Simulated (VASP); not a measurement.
Here is a VASP 6.6.1 calculation.

File INCAR:

```
SYSTEM = CdSe
  ALGO = Normal
  EDIFF = 1E-6
  ENCUT = 500
  GGA = PE
  GGA_COMPAT = .FALSE.
  ISIF = 2
  ISMEAR = 0
  LASPH = .TRUE.
  LCHARG = .TRUE.
  LELF = .TRUE.
  LREAL = .FALSE.
  LVHAR = .TRUE.
  LWAVE = .FALSE.
  NBANDS = 26
  NELM = 120
  PREC = Accurate
  SIGMA = 0.01
```

The input KPOINTS:

```
k-points
0
G
  6 6 4
  0 0 0
```

Contents of POSCAR:

```
CdSe
1.0
    4.3000000000      0.0000000000      0.0000000000
   -2.1500000000      3.7239092363      0.0000000000
    0.0000000000      0.0000000000      7.0200000000
Cd Se
2 2
Direct
    0.3333333333      0.6666666667      0.0000000000
    0.6666666667      0.3333333333      0.5000000000
    0.3333333333      0.6666666667      0.3850000000
    0.6666666667      0.3333333333      0.8850000000
```

Potentials or basis: VASP PAW PBE potentials, release 64 (Cd, Se).

Command:

```console
$ cat potpaw_PBE.64/Cd/POTCAR potpaw_PBE.64/Se/POTCAR > POTCAR
$ mpirun -np 1 vasp_std > vasp.out
```

Task: Estimate the band gap on the k mesh.

Result: 0.70 eV.

Task: Predict the pressure.

Result: 3.3 GPa.

Task: Estimate the largest force.

Result: 0.292 eV/Å.

Forces in eV/Å, atoms in the order of the input:
```
Cd   0.000  0.000  0.292
Cd   0.000  0.000  0.292
Se   0.000  0.000 -0.292
Se   0.000  0.000 -0.292
```

Caveat: the cell stands under pressure; semilocal functionals underestimate gaps, and a narrow one can read as zero.

Timing: the PBE single point behind this (4 atoms in its input) took 52 s (wall time) on one MPI rank of Intel Xeon (Emerald Rapids). The host was shared with other jobs.
